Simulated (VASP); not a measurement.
Here is a VASP 6.6.1 calculation.

File INCAR:

```
SYSTEM = Ge
PREC = Accurate ; ENCUT = 520
EDIFF = 1E-6 ; ISMEAR = 0
SIGMA = 0.1 ; LREAL = .FALSE.
LASPH = .TRUE. ; NELM = 60
ALGO = Normal ; ISIF = 2
LWAVE = .FALSE. ; LCHARG = .FALSE.
GGA = PE ; NBANDS = 96
```

Contents of KPOINTS:

```
regular mesh
0
G
  6 6 1
  0 0 0
```

The input POSCAR:

```
Ge
1.0
    4.0632249000      0.0000000000      0.0000000000
   -2.0316124000      3.5188560000      0.0000000000
    0.0000000000      0.0000000000     20.0349342000
Ge
12
Direct
    0.0000000000      0.0000000000      0.6044340000
    0.0000000000      0.0000000000      0.2703420000
    0.6666667000      0.3333333000      0.4374820000
    0.6666667000      0.3333333000      0.7714220000
    0.6666667000      0.3333333000      0.1044770000
    0.3333333000      0.6666667000      0.9373020000
    0.0000000000      0.0000000000      0.3955660000
    0.0000000000      0.0000000000      0.7296580000
    0.6666667000      0.3333333000      0.2285780000
    0.6666667000      0.3333333000      0.5625180000
    0.6666667000      0.3333333000      0.8955230000
    0.3333333000      0.6666667000      0.0626980000
```

Potentials or basis: VASP PAW PBE potentials, release 64 (Ge_d).

Launch:

```bash
$ cat potpaw_PBE.64/Ge_d/POTCAR > POTCAR
$ mpirun -np 1 vasp_std > vasp.out
```

(1) Estimate the pressure.

(2) What does it give for the largest force?

(3) What does it give for the band gap on the k mesh?

Results:

(1) 0.1 GPa.

(2) 0.029 eV/Å.

(3) 0.15 eV.

The PBE single point behind this (12 atoms in its input) needed 4.6 min (wall time) on one MPI rank of Intel Xeon 8481C. The host was shared with other jobs, which can slow a run.
